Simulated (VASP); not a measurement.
# ZrTeSe in VASP: further runs

The runs below take ZrTeSe through relaxation of cell and atoms, single point, with PBE, PBEsol, LDA, r2SCAN, r2SCANh.

Program: VASP 6.6.1. These are calculated values, not measurements. Logs are shortened: lines on timing, memory, paths and dates and some standing lists are left out, and cuts for length are marked.

## 1. The cell of the first run

The cell holds a slab with vacuum, 3 atoms: a = 4.009 Å, b = 4.009 Å, c = 18.000 Å, α = 90.00°, β = 90.00°, γ = 120.00°.

## 2. Relaxation of cell and atoms, PBE

The input, INCAR:

```
ALGO = Normal ; DIPOL = 0.5 0.5 0.500
EDIFF = 1E-7 ; EDIFFG = -0.005
ENCUT = 500 ; GGA = PE
GGA_COMPAT = F ; IBRION = 2
IDIPOL = 3 ; ISIF = 3
ISMEAR = -1 ; LASPH = T
LATTICE_CONSTRAINTS = .TRUE. .TRUE. .FALSE. ; LCHARG = F
LDIPOL = T ; LREAL = F
LWAVE = F ; NELM = 120
NELMDL = -8 ; NELMIN = 4
NSW = 80 ; PREC = Accurate
SIGMA = 0.02
```

The input, KPOINTS:

```
k-points
0
Gamma
  6 6 1
```

The input, POSCAR:

```
ZrTeSe
1.0
    4.0093665050      0.0000000000      0.0000000000
   -2.0046832525      3.4722132464      0.0000000000
    0.0000000000      0.0000000000     18.0000000000
Zr Se Te
1 1 1
Direct
    0.3333333333      0.6666666667      0.5000000000
    0.6666666667      0.3333333333      0.6087404739
    0.6666666667      0.3333333333      0.3912595261
```

Potentials or basis: VASP PAW PBE potentials, release 64 (Zr_sv, Se, Te).

Launch:

```
$ cat potpaw_PBE.64/Zr_sv/POTCAR potpaw_PBE.64/Se/POTCAR potpaw_PBE.64/Te/POTCAR > POTCAR
$ mpirun -np 1 vasp_std > vasp.out
```

OUTCAR:

```text
EDIFF = 1E-7
   EDIFFG = -0.005
   ENCUT = 500
   GGA = PE
   IBRION = 2
   ISIF = 3
   ISMEAR = -1
   LASPH = T
   LREAL = F
   NELM = 120
   NELMDL = -8
   NELMIN = 4
   NSW = 80
   PREC = Accurate

 ion  position               nearest neighbor table
   1  0.333  0.667  0.500-   2 3.03   3 3.03   2 3.03   3 3.03   2 3.03   3 3.03
   2  0.667  0.333  0.609-   1 3.03   1 3.03   1 3.03
   3  0.667  0.333  0.391-   1 3.03   1 3.03   1 3.03

  LATTYP: Found a hexagonal cell.
 ALAT       =     4.0093665050
 C/A-ratio  =     4.4894872987

  Lattice vectors:

 A1 = (   4.0093665050,   0.0000000000,   0.0000000000)
 A2 = (  -2.0046832525,   3.4722132464,   0.0000000000)
 A3 = (   0.0000000000,   0.0000000000,  18.0000000000)

Analysis of symmetry for initial positions (statically):
=====================================================================
 Subroutine PRICEL returns:
 Original cell was already a primitive cell.

 Routine SETGRP: Setting up the symmetry group for a
 hexagonal supercell.

 Subroutine GETGRP returns: Found  6 space group operations
 (whereof  6 operations were pure point group operations)
 out of a pool of 24 trial point group operations.

The static configuration has the point symmetry C_3v.

Analysis of symmetry for dynamics (positions and initial velocities):
=====================================================================
 Subroutine PRICEL returns:
 Original cell was already a primitive cell.

 Routine SETGRP: Setting up the symmetry group for a
 hexagonal supercell.

 Subroutine GETGRP returns: Found  6 space group operations
 (whereof  6 operations were pure point group operations)
 out of a pool of 24 trial point group operations.

The dynamic configuration has the point symmetry C_3v.

 Subroutine INISYM returns: Found  6 space group operations
 (whereof  6 operations are pure point group operations),
 and found     1 'primitive' translations

----------------------------------------------------------------------------------------

                                     Primitive cell

  volume of cell :     250.5848

  direct lattice vectors                    reciprocal lattice vectors
     4.009366505  0.000000000  0.000000000     0.249415961  0.144000372  0.000000000
    -2.004683253  3.472213246  0.000000000     0.000000000  0.288000744  0.000000000
     0.000000000  0.000000000 18.000000000     0.000000000  0.000000000  0.055555556

  length of vectors
     4.009366505  4.009366505 18.000000000     0.288000744  0.288000744  0.055555556

  position of ions in fractional coordinates (direct lattice)
     0.333333333  0.666666667  0.500000000
     0.666666667  0.333333333  0.608740474
     0.666666667  0.333333333  0.391259526

  ion indices of the primitive-cell ions
   primitive index   ion index
                 1           1
                 2           2
                 3           3

----------------------------------------------------------------------------------------

 KPOINTS: k-points

Automatic generation of k-mesh.
 Grid dimensions read from file:
 generate k-points for:    6    6    1

 Generating k-lattice:

  Cartesian coordinates                     Fractional coordinates (reciprocal lattice)
     0.041569327  0.024000062  0.000000000     0.166666667  0.000000000  0.000000000
     0.000000000  0.048000124  0.000000000     0.000000000  0.166666667  0.000000000
     0.000000000  0.000000000  0.055555556     0.000000000  0.000000000  1.000000000

  Length of vectors
     0.048000124  0.048000124  0.055555556

  Shift w.r.t. Gamma in fractional coordinates (k-lattice)
     0.000000000  0.000000000  0.000000000

 Subroutine IBZKPT returns following result:
 ===========================================

 Found      7 irreducible k-points:

 Following reciprocal coordinates:
            Coordinates               Weight
  0.000000  0.000000  0.000000      1.000000
  0.166667  0.000000  0.000000      6.000000
  0.333333  0.000000  0.000000      6.000000
  0.500000  0.000000  0.000000      3.000000
  0.166667  0.166667  0.000000      6.000000
  0.333333  0.166667  0.000000     12.000000
  0.333333  0.333333  0.000000      2.000000
   k-points           NKPTS =      7   k-points in BZ     NKDIM =      7   number of bands    NBANDS=     16
   number of dos      NEDOS =    301   number of ions     NIONS =      3
   total plane-waves  NPLWV = 126000
   dimension x,y,z NGX =    30 NGY =   30 NGZ =  140
   dimension x,y,z NGXF=    60 NGYF=   60 NGZF=  280
   ions per type =               1   1   1
   NGX,Y,Z   is equivalent  to a cutoff of  12.44, 12.44, 12.93 a.u.
   NGXF,Y,Z  is equivalent  to a cutoff of  24.88, 24.88, 25.86 a.u.
 SYSTEM =  unknown system
   PREC   = accura    normal or accurate (medium, high low for compatibility)
   ISTART =      0    job   : 0-new  1-cont  2-samecut
   ICHARG =      2    charge: 1-file 2-atom 10-const
   ISPIN  =      1    spin polarized calculation?
   LNONCOLLINEAR =      F non collinear calculations
   LSORBIT =      F    spin-orbit coupling
   LASPH  =      T    aspherical Exc in radial PAW
   ENCUT  =  500.0 eV  36.75 Ry    6.06 a.u.   7.31  7.31 32.82*2*pi/ulx,y,z
   NELM   =    120;   NELMIN=  4; NELMDL= -8     # of ELM steps
   EDIFF  = 0.1E-06   stopping-criterion for ELM
   LREAL  =      F    real-space projection
   EDIFFG = -.5E-02   stopping-criterion for IOM
   NSW    =     80    number of steps for IOM
   IBRION =      2    ionic relax: 0-MD 1-quasi-New 2-CG
   NFREE  =      1    steps in history (QN), initial steepest desc. (CG)
   ISIF   =      3    stress and relaxation
   ISYM   =      2    0-nonsym 1-usesym 2-fastsym
   POTIM  = 0.5000    time-step for ionic-motion
   TEBEG  =    0.0;   TEEND  =   0.0 temperature during run
   PSTRESS=    0.0 pullay stress
   NELECT =      24.0000    total number of electrons
   NUPDOWN=      -1.0000    fix difference up-down
   EMIN   =  10.00;   EMAX   =-10.00  energy-range for DOS
   EFERMI =   0.00;   METHOD = LEGACY
   ISMEAR =    -1;   SIGMA  =   0.02  broadening in eV -4-tet -1-fermi 0-gaus
   EFERMI_NEDOS =   21; number of points for ismear=-14 and -15
   IALGO  =     38    algorithm
   IMIX   =      4    mixing-type and parameters
     AMIX     =   0.40;   BMIX     =  1.00
     AMIX_MAG =   1.60;   BMIX_MAG =  1.00
  volume/ion in A,a.u.               =      83.53       563.68
  Fermi-wavevector in a.u.,A,eV,Ry     =   0.749020  1.415443  7.633299  0.561032
  Thomas-Fermi vector in A             =   1.845443
   LORBIT       =      0    0 simple, 1 ext, 2 COOP (PROOUT), +10 PAW based schemes
   GGA     = PE    functional components
   LHFCALC =     F    Hartree Fock is set to
   AEXX    =    0.0000 exact exchange contribution
   IVDW    =     0    specifies the selected vdW correction
   LEPSILON=     F    determine dielectric tensor
   LRPA    =     F    only Hartree local field effects (RPA)
 conjugate gradient relaxation of ions
 non-spin polarized calculation
  energy-cutoff  :      500.00
  volume of cell :      250.58
 maximum number of plane-waves:      6407
 NGX is ok and might be reduce to    30
   NGX = 15   NGY = 15   NGZ = 65

--------------------------------------- Ionic step        1  -------------------------------------------

 number of electron      24.0000000 magnetization

 Free energy of the ion-electron system (eV)
  ---------------------------------------------------
  ext. energy  EPLUGINS =         0.00000000
  ---------------------------------------------------
  free energy    TOTEN  =       -17.34882754 eV

  energy without entropy =      -17.34882752  energy(sigma->0) =      -17.34882753

------------------------ aborting loop because EDIFF is reached ----------------------------------------

  FORCE on cell =-STRESS in cart. coord.  units (eV):
  Direction    XX          YY          ZZ          XY          YZ          ZX
  --------------------------------------------------------------------------------------
  -------------------------------------------------------------------------------------
  Total       -4.3676428     -4.3676428     -7.4488855      0.0000000      0.0000000     -0.0000000
  in kB      -27.9256340    -27.9256340    -47.6263425      0.0000000      0.0000000     -0.0000000
  external PRESSURE =     -34.4925368 kB  Pullay stress =       0.0000000 kB
[... 92 lines left out ...]
  FREE ENERGIE OF THE ION-ELECTRON SYSTEM (eV)
  ---------------------------------------------------
  free  energy   TOTEN  =       -18.0480587444 eV

  energy  without entropy=      -18.0469011981  energy(sigma->0) =      -18.04747997

 dipolmoment           0.000000      0.000000      0.002189 electrons x Angstroem

 vacuum level on the upper side and lower side of the slab       (xc-potential included)        -0.196        -0.063

[... ionic steps 4 to 12 ...]

--------------------------------------- Ionic step       13  -------------------------------------------

 number of electron      24.0000000 magnetization

------------------------ aborting loop because EDIFF is reached ----------------------------------------
[... 69 lines left out ...]
--------------------------------------- Ionic step       15  -------------------------------------------

 number of electron      24.0000000 magnetization

 dipolmoment           0.000000      0.000000     -0.009652 electrons x Angstroem

 Free energy of the ion-electron system (eV)
  ---------------------------------------------------
  ext. energy  EPLUGINS =         0.00000000
  ---------------------------------------------------
  free energy    TOTEN  =       -18.18521275 eV

  energy without entropy =      -18.18521194  energy(sigma->0) =      -18.18521234

 E-fermi :  -1.4349     XC(G=0):  -4.0872

 val. band max:       -1.6579593375   @ k =   0.0000   0.0000   0.0000
 cond. band min:      -1.1933751753   @ k =   0.5000   0.0000   0.0000
 fundamental gap:      0.4645841622
 Fermi energy:        -1.4348873425

 k-point     1 :       0.0000    0.0000    0.0000
  band No.  band energies     occupation
      1     -50.7499      2.00000
      2     -28.7388      2.00000
      3     -28.7388      2.00000
      4     -28.7298      2.00000
      5     -14.2980      2.00000
      6     -12.2259      2.00000
[... 112 lines left out ...]
      5     -13.6327      2.00000
      6     -11.1137      2.00000
[... 8 lines left out ...]
     15       2.0294      0.00000
     16       2.1689      0.00000

------------------------ aborting loop because EDIFF is reached ----------------------------------------

 vacuum level on the upper side and lower side of the slab       (xc-potential included)        -0.075         0.059

  FORCE on cell =-STRESS in cart. coord.  units (eV):
  Direction    XX          YY          ZZ          XY          YZ          ZX
  --------------------------------------------------------------------------------------
  -------------------------------------------------------------------------------------
  Total        0.0002448      0.0002448     -0.0195761      0.0000000      0.0000000      0.0000000
  in kB        0.0017224      0.0017224     -0.1377182      0.0000000      0.0000000      0.0000000
  external PRESSURE =      -0.0447578 kB  Pullay stress =       0.0000000 kB
[... 18 lines left out ...]
  FREE ENERGIE OF THE ION-ELECTRON SYSTEM (eV)
  ---------------------------------------------------
  free  energy   TOTEN  =       -18.1852127524 eV

  energy  without entropy=      -18.1852119354  energy(sigma->0) =      -18.18521234

 reached required accuracy - stopping structural energy minimisation

 vacuum level on the upper side and lower side of the slab         3.892         4.035
```

Wall time 3.7 min (1 thread of Intel Xeon 6975P-C (Granite Rapids), shared host); peak memory 0.39 GiB.

Results:

```yaml
Free_energy: -18.1852 eV
Relaxed_cell: a = 3.822 Å, b = 3.822 Å, c = 18.000 Å, α = 90.00°, β = 90.00°, γ = 120.00°
Space_group_after_relaxing_to_0.1_Å: P3m1 (No. 156)
Energy_gained_by_relaxing: 278.8 meV/atom
Ionic_steps: 15
Band_gap_on_the_k_mesh: 0.46 eV (least direct gap 0.77 eV)
```

Forces on the atoms (eV/Å):
```
Zr   0.000  0.000  0.000
Se   0.000  0.000 -0.002
Te   0.000  0.000  0.002
```

Step by step:
| step | energy change (eV) | largest force (eV/Å) | pressure (GPa) | volume (Å³) |
| --- | --- | --- | --- | --- |
| 1 | 0.0000 | 2.6947 | -3.45 | 250.58 |
| 2 | -0.6953 | 1.2602 | -0.18 | 216.62 |
| 3 | -0.6992 | 1.0702 | 0.25 | 213.90 |
| 4 | -0.8046 | 0.4341 | 0.11 | 220.07 |
| 5 | -0.8086 | 0.5007 | 0.09 | 221.62 |
| 6 | -0.8316 | 0.2694 | -0.32 | 228.03 |
| 7 | -0.8318 | 0.2494 | -0.35 | 228.58 |
| 8 | -0.8361 | 0.0802 | 0.02 | 227.27 |
| 9 | -0.8361 | 0.0654 | -0.02 | 227.39 |
| 10 | -0.8363 | 0.0138 | 0.00 | 227.46 |
| 11 | -0.8364 | 0.0075 | 0.01 | 227.48 |
| 12 | -0.8364 | 0.0110 | -0.02 | 227.83 |
| 13 | -0.8364 | 0.0104 | -0.02 | 227.78 |
| 14 | -0.8364 | 0.0099 | -0.01 | 227.73 |
| 15 | -0.8364 | 0.0023 | 0.00 | 227.74 |

Final structure:
```xyz
3
Lattice="3.8223 0.0000 0.0000 -1.9111 3.3102 0.0000 0.0000 0.0000 18.0000" Properties=species:S:1:pos:R:3 pbc="T T T"
Zr    0.0000    2.2068    9.1344
Se    1.9111    1.1034   10.6984
Te    1.9111    1.1034    7.1672
```

Levels at points of the mesh, in eV from the valence-band top:
```csv
k point,band 8,band 9,band 10,band 11,band 12,band 13,band 14,band 15,band 16
"(0.00, 0.00, 0.00)",-1.80,-1.80,-0.85,0.00,0.00,1.63,3.14,3.14,3.36
"(0.50, 0.00, 0.00)",-3.14,-2.69,-2.03,-0.68,-0.30,0.46,2.90,3.14,3.77
```

Caveat: the relaxation moved the vacuum too, so the length across it says nothing of the material; semilocal functionals underestimate gaps, and a narrow one can read as zero; spin-orbit coupling is left out, which moves the levels of the heavy elements.

## 3. Relaxation of cell and atoms, PBEsol

This run uses another cell than the first one.

The input, INCAR:

```
SYSTEM = ZrTeSe
PREC = Accurate
ENCUT = 500
EDIFF = 1E-7
ISMEAR = -1
SIGMA = 0.02
LREAL = .FALSE.
LASPH = .TRUE.
NELM = 120
ALGO = Normal
ISIF = 3
LWAVE = .FALSE.
LCHARG = .FALSE.
LDIPOL = .TRUE.
IDIPOL = 3
DIPOL = 0.5 0.5 0.285
GGA = PS
IBRION = 2
NSW = 80
EDIFFG = -0.005
GGA_COMPAT = .FALSE.
NELMIN = 4
NELMDL = -8
LATTICE_CONSTRAINTS = .TRUE. .TRUE. .FALSE.
```

The input, KPOINTS:

```
Automatic mesh
0
G
  12 12 1
  0 0 0
```

The input, POSCAR:

```
ZrTeSe
1.0
    3.8226480233      0.0000000000      0.0000000000
   -1.9113240117      3.3105102979      0.0000000000
    0.0000000000      0.0000000000     31.6293141208
Zr Se Te
1 1 1
Direct
    0.3333333333      0.6666666667      0.2888012843
    0.6666666667      0.3333333333      0.3381805638
    0.6666666667      0.3333333333      0.2266566437
```

Potentials or basis: VASP PAW PBE potentials, release 64 (Zr_sv, Se, Te).

Launch:

```
$ cat potpaw_PBE.64/Zr_sv/POTCAR potpaw_PBE.64/Se/POTCAR potpaw_PBE.64/Te/POTCAR > POTCAR
$ mpirun -np 1 vasp_std > vasp.out
```

Wall time 7 min (1 thread of Intel Xeon 6975P-C (Granite Rapids), shared host); peak memory 0.59 GiB.

Results (log left out):

* Free energy: -19.3746 eV
* Relaxed cell: a = 3.748 Å, b = 3.748 Å, c = 31.629 Å, α = 90.00°, β = 90.00°, γ = 120.00°
* Space group after relaxing (to 0.1 Å): P3m1 (No. 156)
* Energy gained by relaxing: 10.3 meV/atom
* Ionic steps: 7
* Band gap on the k mesh: 0.25 eV (least direct gap 0.57 eV)

The path:
```
step  energy change (eV)  largest force (eV/Å)  pressure (GPa)  volume (Å³)
   1              0.0000                0.2731           -0.53       400.27
   2             -0.0241                0.2437            0.30       380.47
   3             -0.0300                0.0774            0.03       386.36
   4             -0.0305                0.0496            0.02       385.82
   5             -0.0308                0.0144           -0.01       384.68
   6             -0.0308                0.0059            0.00       384.89
   7             -0.0308                0.0016            0.00       384.87
```

Final structure:
```cif
data_structure
_symmetry_space_group_name_H-M 'P 1'
_symmetry_Int_Tables_number 1
_cell_length_a 3.7484
_cell_length_b 3.7484
_cell_length_c 31.6293
_cell_angle_alpha 90.000
_cell_angle_beta 90.000
_cell_angle_gamma 120.000
_cell_volume 384.87
loop_
_atom_site_label
_atom_site_type_symbol
_atom_site_fract_x
_atom_site_fract_y
_atom_site_fract_z
_atom_site_occupancy
Zr1 Zr 0.33333 0.66667 0.28883 1
Se1 Se 0.66667 0.33333 0.33819 1
Te1 Te 0.66667 0.33333 0.22662 1
```

Levels at points of the mesh, in eV from the valence-band top:
| k point | band 9 | band 10 | band 11 | band 12 | band 13 | band 14 | band 15 | band 16 |
| --- | --- | --- | --- | --- | --- | --- | --- | --- |
| (0.00, 0.00, 0.00) | -1.88 | -1.09 | 0.00 | 0.00 | 1.47 | 3.21 | 3.21 | 3.42 |
| (0.50, 0.00, 0.00) | -2.87 | -2.14 | -0.85 | -0.31 | 0.28 | 3.01 | 3.22 | 3.81 |

Caveat: the relaxation moved the vacuum too, so the length across it says nothing of the material; semilocal functionals underestimate gaps, and a narrow one can read as zero; the PAW data sets were made with another functional, which shifts forces and pressure a little; spin-orbit coupling is left out, which moves the levels of the heavy elements.

## 4. Relaxation of cell and atoms, LDA

This run uses another cell than the first one.

The input, INCAR:

```
SYSTEM = ZrTeSe
PREC     = Accurate       ! precision mode
ENCUT    = 500            ! plane-wave cutoff, eV
EDIFF    = 1E-7           ! SCF threshold, eV
ISMEAR   = -1             ! smearing method
SIGMA    = 0.02           ! smearing width, eV
LREAL    = .FALSE.        ! projectors in reciprocal space
LASPH    = .TRUE.         ! aspherical terms in the spheres
NELM     = 120            ! most SCF steps
ALGO     = Normal         ! electronic algorithm
ISIF     = 3              ! what is computed and relaxed
LWAVE    = .FALSE.        ! write WAVECAR
LCHARG   = .FALSE.        ! write CHGCAR
LDIPOL   = .TRUE.       
IDIPOL   = 3            
DIPOL    = 0.5 0.5 0.285
IBRION   = 2              ! ionic algorithm
NSW      = 80             ! ionic steps
EDIFFG   = -0.005         ! ionic threshold
GGA_COMPAT= .FALSE.      
NELMIN   = 4            
NELMDL   = -8           
LATTICE_CONSTRAINTS= .TRUE. .TRUE. .FALSE.
```

The input, KPOINTS:

```
regular mesh
0
G
  12 12 1
  0 0 0
```

POSCAR is that of step 3.

Potentials or basis: VASP PAW LDA potentials, release 64 (Zr_sv, Se, Te).

Launch:

```
$ cat potpaw_LDA.64/Zr_sv/POTCAR potpaw_LDA.64/Se/POTCAR potpaw_LDA.64/Te/POTCAR > POTCAR
$ mpirun -np 1 vasp_std > vasp.out
```

Run time: 7.3 min. Hardware: 1 thread of Intel Xeon 6975P-C (Granite Rapids), shared host; peak memory 0.46 GiB.

It converged, with:

```
Free energy                           : -20.0769 eV
Relaxed cell                          : a = 3.716 Å, b = 3.716 Å, c = 31.629 Å, α = 90.00°, β = 90.00°, γ = 120.00°
Space group after relaxing (to 0.1 Å) : P3m1 (No. 156)
Energy gained by relaxing             : 24.4 meV/atom
Ionic steps                           : 8
Largest force after relaxing          : 0.004 eV/Å
Band gap on the k mesh                : 0.20 eV (least direct gap 0.51 eV)
```

Forces in eV/Å, atoms in the order of the input:
```
Zr   0.000  0.000 -0.004
Se   0.000  0.000  0.002
Te   0.000  0.000  0.002
```

Step by step:
```csv
step,energy change (eV),largest force (eV/Å),pressure (GPa),volume (Å³)
1,0.0000,0.5096,-0.85,400.27
2,-0.0559,0.3626,0.50,370.07
3,-0.0727,0.0579,0.02,379.44
4,-0.0727,0.0475,0.00,379.85
5,-0.0729,0.0262,-0.01,379.42
6,-0.0731,0.0160,-0.02,378.67
7,-0.0731,0.0110,0.02,377.85
8,-0.0732,0.0038,0.00,378.23
```

Final structure:
```
Zr Se Te
1.0
     3.71592    0.00000    0.00000
    -1.85796    3.21808    0.00000
     0.00000    0.00000   31.62931
Zr Se Te
1 1 1
Direct
  0.33333 0.66667 0.28890
  0.66667 0.33333 0.33787
  0.66667 0.33333 0.22687
```

Levels at points of the mesh, in eV from the valence-band top:
```tsv
k point	band 10	band 11	band 12	band 13	band 14	band 15
(0.00, 0.00, 0.00)	-1.16	0.00	0.00	1.42	3.25	3.25
(0.50, 0.00, 0.00)	-2.19	-0.88	-0.29	0.25	3.04	3.22
```

Caveat: the relaxation moved the vacuum too, so the length across it says nothing of the material; semilocal functionals underestimate gaps, and a narrow one can read as zero; spin-orbit coupling is left out, which moves the levels of the heavy elements.

[end of part 1 of 2]
